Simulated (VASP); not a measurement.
GaP: single point with LDA

System: GaP, a slab with vacuum.

```
Ga P
1.0
     3.88626    0.00000    0.00000
    -1.94313    3.36560    0.00000
     0.00000    0.00000   28.00000
Ga P
1 1
Direct
  0.33333 0.66667 0.50818
  0.66667 0.33333 0.49182
```

```
Program                : VASP 6.6.1
Task                   : single point
Functional             : LDA
Potentials or basis    : VASP PAW LDA potentials, release 64 (Ga_d, P)
Cutoff                 : 400 eV
k mesh                 : 6 × 6 × 1
Occupations            : gaussian, width 0.1 eV
Spin                   : no spin polarisation
Dipole correction      : yes
Further INCAR settings : ALGO = Normal; EDIFF = 1e-06; NBANDS = 16; NELMDL = -8
```

| Property | Result |
| --- | --- |
| Largest force | 0.271 eV/Å |
| Band gap on the k mesh | 1.66 eV (least direct gap 2.00 eV) |

Forces in eV/Å, atoms in the order of the input:
```
Ga   0.000  0.000 -0.271
P    0.000  0.000  0.271
```

Levels at points of the mesh, in eV from the valence-band top:
```csv
k point,band 5,band 6,band 7,band 8,band 9,band 10,band 11,band 12,band 13,band 14
"(0.00, 0.00, 0.00)",-14.42,-10.95,-2.37,-0.34,-0.34,1.66,3.69,4.87,4.87,5.23
"(0.50, 0.00, 0.00)",-14.39,-9.22,-6.14,-1.80,-0.46,1.91,2.61,6.70,7.46,8.32
```

Run time: 47 s on 1 thread of Intel Xeon 8481C (shared host), peak memory 0.3 GiB.
